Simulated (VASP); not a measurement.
A run of VASP 6.6.1 is set up as follows.

INCAR

```
SYSTEM = SiC
PREC = Accurate ; ENCUT = 600
EDIFF = 1E-6 ; ISMEAR = -1
SIGMA = 0.05 ; LREAL = .False.
LASPH = .True. ; NELM = 80
ALGO = Normal ; ISIF = 3
LWAVE = .False. ; LCHARG = .False.
GGA = PE ; ALDAC = 0.0
AGGAC = 0.0 ; IBRION = 2
NSW = 60 ; EDIFFG = -0.01
```

Contents of KPOINTS:

```
regular mesh
0
Gamma
  10 10 3
  0 0 0
```

POSCAR

```
SiC
1.0
    3.0756941497      0.0000000000      0.0000000000
   -1.5378470748      2.6636292679      0.0000000000
    0.0000000000      0.0000000000     10.0706464800
Si C
4 4
Direct
    0.0000000000      0.0000000000      0.1878943800
    0.0000000000      0.0000000000      0.6878943800
    0.3333333333      0.6666666667      0.4378419800
    0.6666666667      0.3333333333      0.9378419800
    0.0000000000      0.0000000000      0.0004600500
    0.0000000000      0.0000000000      0.5004600500
    0.3333333333      0.6666666667      0.2498025900
    0.6666666667      0.3333333333      0.7498025900
```

Potentials or basis: VASP PAW PBE potentials, release 64 (Si, C).

Command:

```console
$ cat potpaw_PBE.64/Si/POTCAR potpaw_PBE.64/C/POTCAR > POTCAR
$ mpirun -np 1 vasp_std > vasp.out
```

**Question.** What does it give for the relaxed volume?

**Answer.** 11.42 Å³/atom.

**Question.** What does it give for the band gap on the k mesh?

**Answer.** 2.48 eV (least direct gap 3.57 eV).

**Question.** Estimate the relaxed cell.

**Answer.** a = 3.181 Å, b = 3.181 Å, c = 10.423 Å, α = 90.00°, β = 90.00°, γ = 120.00°.

**Question.** What does it give for the space group after relaxing (to 0.1 Å)?

**Answer.** P6_3mc (No. 186).

The path:
```
step  energy change (eV)  largest force (eV/Å)  pressure (GPa)  volume (Å³)
   1              0.0000                0.0186           20.70        82.50
   2             -0.1943                0.0453          -11.89        99.46
   3             -0.5208                0.0271           -0.15        91.37
   4             -0.5208                0.0266            0.19        91.19
   5             -0.5209                0.0134            0.19        91.19
   6             -0.5209                0.0062            0.19        91.19
   7             -0.5209                0.0009           -0.09        91.34
```

A k mesh can miss the band edges.

The VASP run behind this (8 atoms in its input) needed 5.6 min of wall time on one MPI rank of Intel Xeon Platinum 8488C (Sapphire Rapids). The host was shared with other jobs, which can slow a run.
